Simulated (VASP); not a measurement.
# V2N in VASP: relaxation of the atoms with PBE+D3(BJ)

Aim: the relaxation of the atoms of V2N with PBE+D3(BJ).

Everything below comes from runs of VASP 6.6.1. Logs are shortened: lines on timing, memory, paths and dates and some standing lists are left out, and cuts for length are marked.

## (1) The cell of the first run

The cell holds a slab with vacuum, 3 atoms: a = 2.925 Å, b = 2.925 Å, c = 30.000 Å, α = 90.00°, β = 90.00°, γ = 120.00°.

## (2) Relaxation of the atoms, PBE+D3(BJ) (biaxial strain +0.020)

INCAR reads:

```
PREC = Accurate
ENCUT = 520
EDIFF = 1E-7
ISMEAR = 0
SIGMA = 0.1
LREAL = F
LASPH = T
NELM = 120
ALGO = Normal
ISIF = 2
LWAVE = F
LCHARG = F
LDIPOL = T
IDIPOL = 3
DIPOL = 0.5 0.5 0.500
GGA = PE
IVDW = 12
IBRION = 2
NSW = 60
EDIFFG = -0.01
GGA_COMPAT = F
NELMIN = 4
NELMDL = -8
```

KPOINTS reads:

```
regular mesh
0
Gamma
  18 18 1
```

POSCAR reads:

```
V2N
1.0
    2.9246927929      0.0000000000      0.0000000000
   -1.4623463964      2.5328582569      0.0000000000
    0.0000000000      0.0000000000     30.0000000000
V N
2 1
Direct
    0.3333333333      0.6666666667      0.5348041773
    0.6666666667      0.3333333333      0.4651958227
    0.0000000000      0.0000000000      0.5000000000
```

Potentials or basis: VASP PAW PBE potentials, release 64 (V_sv, N).

Started as:

```sh
cat potpaw_PBE.64/V_sv/POTCAR potpaw_PBE.64/N/POTCAR > POTCAR
mpirun -np 1 vasp_std > vasp.out
```

OUTCAR:

```text
PREC = Accurate
   ENCUT = 520
   EDIFF = 1E-7
   ISMEAR = 0
   LREAL = F
   LASPH = T
   NELM = 120
   ISIF = 2
   GGA = PE
   IVDW = 12
   IBRION = 2
   NSW = 60
   EDIFFG = -0.01
   NELMIN = 4
   NELMDL = -8
 IVDW          = 12

 ion  position               nearest neighbor table
   1  0.333  0.667  0.535-   3 1.99   3 1.99   3 1.99   2 2.69   2 2.69   2 2.69
   2  0.667  0.333  0.465-   3 1.99   3 1.99   3 1.99   1 2.69   1 2.69   1 2.69
   3  0.000  0.000  0.500-   1 1.99   2 1.99   1 1.99   2 1.99   2 1.99   1 1.99

  LATTYP: Found a hexagonal cell.
 ALAT       =     2.9246927929
 C/A-ratio  =    10.2574875805

  Lattice vectors:

 A1 = (   2.9246927929,   0.0000000000,   0.0000000000)
 A2 = (  -1.4623463964,   2.5328582569,   0.0000000000)
 A3 = (   0.0000000000,   0.0000000000,  30.0000000000)

Analysis of symmetry for initial positions (statically):
=====================================================================
 Subroutine PRICEL returns:
 Original cell was already a primitive cell.

 Routine SETGRP: Setting up the symmetry group for a
 hexagonal supercell.

 Subroutine GETGRP returns: Found 12 space group operations
 (whereof 12 operations were pure point group operations)
 out of a pool of 24 trial point group operations.

The static configuration has the point symmetry D_3d.

Analysis of symmetry for dynamics (positions and initial velocities):
=====================================================================
 Subroutine PRICEL returns:
 Original cell was already a primitive cell.

 Routine SETGRP: Setting up the symmetry group for a
 hexagonal supercell.

 Subroutine GETGRP returns: Found 12 space group operations
 (whereof 12 operations were pure point group operations)
 out of a pool of 24 trial point group operations.

The dynamic configuration has the point symmetry D_3d.

 Subroutine INISYM returns: Found 12 space group operations
 (whereof 12 operations are pure point group operations),
 and found     1 'primitive' translations

----------------------------------------------------------------------------------------

                                     Primitive cell

  volume of cell :     222.2350

  direct lattice vectors                    reciprocal lattice vectors
     2.924692793  0.000000000  0.000000000     0.341916253  0.197405441  0.000000000
    -1.462346396  2.532858257  0.000000000     0.000000000  0.394810881  0.000000000
[... 91 lines left out ...]
   IBRION =      2    ionic relax: 0-MD 1-quasi-New 2-CG
   NFREE  =      1    steps in history (QN), initial steepest desc. (CG)
   ISIF   =      2    stress and relaxation
   ISYM   =      2    0-nonsym 1-usesym 2-fastsym
   POTIM  = 0.5000    time-step for ionic-motion
   TEBEG  =    0.0;   TEEND  =   0.0 temperature during run
   PSTRESS=    0.0 pullay stress
   NELECT =      31.0000    total number of electrons
   NUPDOWN=      -1.0000    fix difference up-down
   EMIN   =  10.00;   EMAX   =-10.00  energy-range for DOS
   EFERMI =   0.00;   METHOD = LEGACY
   ISMEAR =     0;   SIGMA  =   0.10  broadening in eV -4-tet -1-fermi 0-gaus
   EFERMI_NEDOS =   21; number of points for ismear=-14 and -15
   IALGO  =     38    algorithm
   IMIX   =      4    mixing-type and parameters
     AMIX     =   0.40;   BMIX     =  1.00
     AMIX_MAG =   1.60;   BMIX_MAG =  1.00
  volume/ion in A,a.u.               =      74.08       499.91
  Fermi-wavevector in a.u.,A,eV,Ry     =   0.849033  1.604440  9.807857  0.720857
  Thomas-Fermi vector in A             =   1.964790
   LORBIT       =      0    0 simple, 1 ext, 2 COOP (PROOUT), +10 PAW based schemes
   GGA     = PE    functional components
   LHFCALC =     F    Hartree Fock is set to
   AEXX    =    0.0000 exact exchange contribution
   IVDW    =    12    specifies the selected vdW correction
   LEPSILON=     F    determine dielectric tensor
   LRPA    =     F    only Hartree local field effects (RPA)
 conjugate gradient relaxation of ions
 non-spin polarized calculation
 Gauss-broadening in eV      SIGMA  =   0.10
  energy-cutoff  :      520.00
  volume of cell :      222.23
 maximum number of plane-waves:      6089
 NGX is ok and might be reduce to    24
   NGX = 11   NGY = 11   NGZ =111

 dipolmoment           0.000000      0.000000      0.000000 electrons x Angstroem

--------------------------------------- Ionic step        1  -------------------------------------------

 number of electron      30.9999999 magnetization

 Free energy of the ion-electron system (eV)
  ---------------------------------------------------
  ext. energy  EPLUGINS =         0.00000000
  ---------------------------------------------------
  free energy    TOTEN  =       -26.60553462 eV

  energy without entropy =      -26.59824465  energy(sigma->0) =      -26.60188964

------------------------ aborting loop because EDIFF is reached ----------------------------------------

 Edisp (eV)   -0.82189

 E8    (eV) :    -0.3769
[... 73 lines left out ...]
--------------------------------------- Ionic step        3  -------------------------------------------

 number of electron      30.9999994 magnetization

 dipolmoment           0.000000      0.000000     -0.000000 electrons x Angstroem

 Free energy of the ion-electron system (eV)
  ---------------------------------------------------
  ext. energy  EPLUGINS =         0.00000000
  ---------------------------------------------------
  free energy    TOTEN  =       -26.61219982 eV

  energy without entropy =      -26.60517863  energy(sigma->0) =      -26.60868922

 E-fermi :  -2.4147     XC(G=0):  -2.5780

 val. band max:       -2.5102723336   @ k =   0.1667   0.0000   0.0000
 cond. band min:      -2.4083265369   @ k =   0.2778   0.0000   0.0000
 fundamental gap:      0.1019457967
 Fermi energy:        -2.4147129943

 k-point     1 :       0.0000    0.0000    0.0000
  band No.  band energies     occupation
      1     -67.1216      2.00000
      2     -67.0087      2.00000
      3     -41.2963      2.00000
      4     -40.7899      2.00000
      5     -40.7784      2.00000
      6     -40.7784      2.00000
[... 505 lines left out ...]
      6     -40.8703      2.00000
[... 11 lines left out ...]
     18      -1.1742      0.00000
     19      -1.0350      0.00000

 [... further k-points ...]

------------------------ aborting loop because EDIFF is reached ----------------------------------------

 vacuum level on the upper side and lower side of the slab       (xc-potential included)        -0.008        -0.008

 Edisp (eV)   -0.82469

 E8    (eV) :    -0.3783

  FORCE on cell =-STRESS in cart. coord.  units (eV):
  Direction    XX          YY          ZZ          XY          YZ          ZX
  --------------------------------------------------------------------------------------
  -------------------------------------------------------------------------------------
  Total      -1.80262    -1.80262    -0.02843    -0.00000    -0.00000     0.00000
  in kB     -12.99581   -12.99581    -0.20494    -0.00000    -0.00000     0.00000
  external pressure =       -8.73 kB  Pullay stress =        0.00 kB
[... 18 lines left out ...]
  FREE ENERGIE OF THE ION-ELECTRON SYSTEM (eV)
  ---------------------------------------------------
  free  energy   TOTEN  =       -27.4368912003 eV

  energy  without entropy=      -27.4298700084  energy(sigma->0) =      -27.43338060

 reached required accuracy - stopping structural energy minimisation

 vacuum level on the upper side and lower side of the slab         2.282         2.282
```

It took 16 min on 1 thread of AMD EPYC, shared host; peak memory 0.43 GiB.

What came out:

```yaml
Free_energy: -27.4369 eV
Energy_gained_by_relaxing: 3.2 meV/atom
Ionic_steps: 3
Band_gap_on_the_k_mesh: zero (an odd number of electrons rules out a gap without spin polarisation)
Dispersion_energy_per_atom: -0.275 eV
```

The path:
| step | energy change (eV) | largest force (eV/Å) | pressure (GPa) |
| --- | --- | --- | --- |
| 1 | 0.0000 | 0.4524 | -1.37 |
| 2 | -0.0094 | 0.0256 | -0.85 |
| 3 | -0.0095 | 0.0002 | -0.87 |

Final structure:
```
CELL_PARAMETERS angstrom
2.92469 0.00000 0.00000
-1.46235 2.53286 0.00000
0.00000 0.00000 30.00000
ATOMIC_POSITIONS crystal
V 0.33333 0.66667 0.53411
V 0.66667 0.33333 0.46589
N 0.00000 0.00000 0.50000
```

Caveat: the cell differs from its parent crystal (biaxial strain +0.020); the run has no spin polarisation.
